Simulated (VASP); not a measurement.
LiBH3: single point with PBE

The system is LiBH3.

```
Li B H
1.0
    -2.19024    3.09301    2.17418
     2.19024   -3.09301    2.17418
     2.19024    3.09301   -2.17418
Li B H
2 2 6
Direct
  0.24995 0.49995 0.75000
  0.75005 0.50005 0.25000
  0.00000 0.00000 0.00000
  0.50000 0.00000 0.50000
  0.24676 0.99676 0.25000
  0.74841 0.50000 0.74841
  0.25159 0.00000 0.75159
  0.75324 0.00324 0.75000
  0.25159 0.50000 0.25159
  0.74841 0.00000 0.24841
```

```yaml
Program: VASP 6.6.1
Task: single point
Functional: PBE
Potentials_or_basis: VASP PAW PBE potentials, release 64 (Li_sv, B, H)
Cutoff: 520 eV
k_mesh: 6 × 6 × 6
Occupations: gaussian, width 0.1 eV
Spin: no spin polarisation
```

```
Largest force          : 0.013 eV/Å
Band gap on the k mesh : zero (bands 9 and 10 overlap by 3.10 eV)
```

Forces in eV/Å, atoms in the order of the input:
```
Li   0.000  0.000  0.001
Li   0.000  0.000 -0.001
B    0.000  0.000  0.000
B    0.000  0.000  0.000
H    0.000  0.000  0.013
H    0.000  0.008  0.000
H    0.000 -0.008  0.000
H    0.000  0.000 -0.013
H    0.000 -0.008  0.000
H    0.000  0.008  0.000
```

Levels at points of the mesh, in eV from the Fermi level:
```
           k point  band 6  band 7  band 8  band 9  band 10  band 11  band 12  band 13
(0.00, 0.00, 0.00)   -6.94   -4.67   -1.57   -1.54    -0.09    -0.07    -0.04     1.37
(0.50, 0.00, 0.00)   -5.83   -5.81   -5.80   -1.62    -1.62     5.50     5.58     5.59
(0.00, 0.50, 0.00)   -8.15   -8.14   -0.78    1.25     1.28     1.76     2.18     4.93
(0.50, 0.50, 0.00)   -5.81   -5.78   -5.78   -1.60    -1.60     5.52     5.52     5.59
(0.50, 0.50, 0.50)   -8.18   -8.10   -0.77    1.26     1.28     1.77     2.16     4.89
```

Wall time 35 s on 1 thread of Intel(R) Xeon(R) Platinum 8488C (Sapphire Rapids) (shared host), peak memory 0.19 GiB.
